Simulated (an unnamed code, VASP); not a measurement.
## Pd4Pt: VASP beside the unnamed code

```
Pd Pt
1.0
     4.29388    0.00000    0.00000
     0.00000    4.29388    0.00000
     0.00000    0.00000    4.29388
Pd Pt
4 1
Direct
  0.16025 0.16025 0.16025
  0.83975 0.83975 0.16025
  0.83975 0.16025 0.83975
  0.16025 0.83975 0.83975
  0.50000 0.50000 0.50000
```

Alike in both runs: task relaxation of cell and atoms; functional PBE; k mesh 4 × 4 × 4; occupations gaussian, width 0.2 eV; no spin polarisation.

|  | VASP | unnamed code |
| --- | --- | --- |
| version | VASP 6.6.1 | unnamed code |
| potentials or method | VASP PAW PBE potentials, release 64 (Pd, Pt) | scalar-relativistic, plane waves, PAW |
| plane-wave cutoff (eV) | 600 | 420 |
| valence electrons in the cell | 50 | 90 |

The unnamed code gave:

```
gap on the k mesh at the Fermi level, each at its own relaxed structure (eV)  : none
relaxed volume (Å³/atom)                                                      : 19.93
relaxed length of the cell vector where the two differ most in proportion (Å) : 4.636
```

Problem. Which values does VASP return?

Solution. gap on the k mesh at the Fermi level, each at its own relaxed structure (eV): none; relaxed volume (Å³/atom): 19.98; relaxed length of the cell vector where the two differ most in proportion (Å): 4.640.

A gap of «none» marks a metal or a gap that the smearing closes. VASP's potentials hold 50 valence electrons a cell and the unnamed code's 90, so a difference there can come from the potentials and not from the codes.

The k mesh is coarse, so the values compare programs but aren't converged. Spin-orbit coupling is off throughout. Noted on VASP's run: the volume moved by over 15 %.

Cost of the runs:

- unnamed code: 17 s of wall time on 1 thread of an Intel Xeon Platinum 8488C (Sapphire Rapids), started by `dft run input.yaml --threads 1 --pin off --max-ram 2560MiB --backend cpu --events-out ev --progress --plain --runs-dir out`.

Each run was timed once on a host shared with other jobs, which can slow it. The unnamed code's time covers its whole relaxation, of 7 steps. The unnamed code was a development build.
